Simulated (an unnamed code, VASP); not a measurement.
ZnSe: VASP beside the unnamed code

INCAR

```
SYSTEM = ZnSe
PREC     = Accurate       ! precision mode
ENCUT    = 520            ! plane-wave cutoff, eV
EDIFF    = 1E-7           ! SCF threshold, eV
ISMEAR   = 0              ! smearing method
SIGMA    = 0.05           ! smearing width, eV
LREAL    = .False.        ! projectors in reciprocal space
LASPH    = .True.         ! aspherical terms in the spheres
NELM     = 80             ! most SCF steps
ALGO     = Normal         ! electronic algorithm
ISIF     = 2              ! what is computed and relaxed
LWAVE    = .False.        ! write WAVECAR
LCHARG   = .False.        ! write CHGCAR
NBANDS   = 16             ! bands
```

The input KPOINTS:

```
regular mesh
0
Gamma
  10 10 10
  0 0 0
```

Contents of POSCAR:

```
ZnSe
1.0
    0.0000000000      2.7775314738      2.6141472694
    2.6141472694      0.0000000000      2.6141472694
    2.6141472694      2.7775314738      0.0000000000
Zn Se
1 1
Direct
    0.0000000000      0.0000000000      0.0000000000
    0.7500000000      0.7500000000      0.7500000000
```

Input for the unnamed code:

```yaml
crystal:
  lattice:
    - [0.0, 2.7775314738, 2.6141472694]
    - [2.6141472694, 0.0, 2.6141472694]
    - [2.6141472694, 2.7775314738, 0.0]
  atoms:
    - { symbol: Zn, position: [0.0, 0.0, 0.0] }
    - { symbol: Se, position: [0.75, 0.75, 0.75] }
basis:
  ecutwfc: 520.0
kpoints:
  mp_grid: { grid: [10, 10, 10] }
hamiltonian:
  xc: lda
  pseudopotentials: { kind: paw, paw: { folder: soft_1 } }
scf:
  occupations: { method: gaussian, width: 0.05 }
output:
  forces: true
  stress: true
  eigenvalues: true
```

Alike in both runs: task single point; functional LDA; k mesh 10 × 10 × 10; occupations gaussian, width 0.05 eV; no spin polarisation.

```csv
,VASP,unnamed code
version,VASP 6.6.1,unnamed code
potentials or method,"VASP PAW LDA potentials, release 64 (Zn, Se), cutoff 520 eV","scalar-relativistic, plane waves, PAW"
valence electrons in the cell,18,28
```

The unnamed code gave:

- gap on the k mesh at the Fermi level (eV): 1.69
- least direct gap on the mesh (eV): 1.69
- pressure (GPa): 12.1
- traceless stress, the component that is largest in VASP (GPa): -1.52

Question: What did VASP give for the same quantities?

Answer: gap on the k mesh at the Fermi level (eV): 1.75; least direct gap on the mesh (eV): 1.75; pressure (GPa): 12.7; traceless stress, the component that is largest in VASP (GPa): -1.50.

LDA's correlation is that of Perdew and Zunger in VASP and of Perdew and Wang (1992) in the unnamed code. VASP's potentials hold 18 valence electrons a cell and the unnamed code's 28, so a difference there can come from the potentials and not from the codes.

How long it took:

|  | VASP | unnamed code |
| --- | --- | --- |
| wall time | not given | 5.1 s |
| run on | 1 core | 1 thread |
| processor | Intel Xeon 6975P-C (Granite Rapids) | Intel Xeon 6975P-C (Granite Rapids) |
| launch command | `mpirun -np 1 vasp_std > vasp.out` | `dft run input.yaml --threads 1 --pin off --max-ram 2048MiB --backend cpu --events-out ev --progress --plain --runs-dir out` |

Each run was timed once on a shared host, so it is rough. A run may also have computed things that aren't shown. The unnamed code was a development build.
